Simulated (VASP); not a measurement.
Input of a VASP 6.6.1 run:

INCAR

```
SYSTEM = Se
PREC     = Accurate       ! precision mode
ENCUT    = 500            ! plane-wave cutoff, eV
EDIFF    = 1E-7           ! SCF threshold, eV
ISMEAR   = 1              ! smearing method
SIGMA    = 0.02           ! smearing width, eV
LREAL    = .False.        ! projectors in reciprocal space
LASPH    = .True.         ! aspherical terms in the spheres
NELM     = 120            ! most SCF steps
ALGO     = Normal         ! electronic algorithm
ISIF     = 8              ! what is computed and relaxed
LWAVE    = .False.        ! write WAVECAR
LCHARG   = .False.        ! write CHGCAR
GGA      = CA             ! functional
IBRION   = 2              ! ionic algorithm
NSW      = 80             ! ionic steps
EDIFFG   = -0.03          ! ionic threshold
GGA_COMPAT= .False.      
NELMIN   = 4
```

File KPOINTS:

```
Automatic mesh
0
Gamma
  5 5 4
  0 0 0
```

File POSCAR:

```
Se
1.0
    4.3662000000      0.0000000000      0.0000000000
   -2.1831000000      3.7812400000      0.0000000000
    0.0000000000      0.0000000000      4.9536000000
Se
3
Direct
    0.2254000000      0.0000000000      0.3333333333
    0.0000000000      0.2254000000      0.6666666667
    0.7746000000      0.7746000000      0.0000000000
```

Potentials or basis: VASP PAW LDA potentials, release 64 (Se).

Command:

```sh
$ cat potpaw_LDA.64/Se/POTCAR > POTCAR
$ mpirun -np 1 vasp_std > vasp.out
```

**Question.** Estimate the relaxed cell.

**Answer.** a = 4.217 Å, b = 4.217 Å, c = 4.784 Å, α = 90.00°, β = 90.00°, γ = 120.00°.

**Question.** Predict the relaxed volume.

**Answer.** 24.55 Å³/atom.

Final structure:
```cif
data_structure
_symmetry_space_group_name_H-M 'P 1'
_symmetry_Int_Tables_number 1
_cell_length_a 4.2166
_cell_length_b 4.2166
_cell_length_c 4.7839
_cell_angle_alpha 90.000
_cell_angle_beta 90.000
_cell_angle_gamma 120.000
_cell_volume 73.66
loop_
_atom_site_label
_atom_site_type_symbol
_atom_site_fract_x
_atom_site_fract_y
_atom_site_fract_z
_atom_site_occupancy
Se1 Se 0.24698 0.00000 0.33333 1
Se2 Se 0.00000 0.24698 0.66667 1
Se3 Se 0.75302 0.75302 0.00000 1
```

LDA usually gives volumes a few per cent too small. Zero-point motion and thermal expansion aren't in these numbers.

Time and hardware: the LDA cell relaxation behind this (3 atoms in its input) took 91 s of wall time on one MPI rank of Intel Xeon 8481C. The host was shared with other jobs.
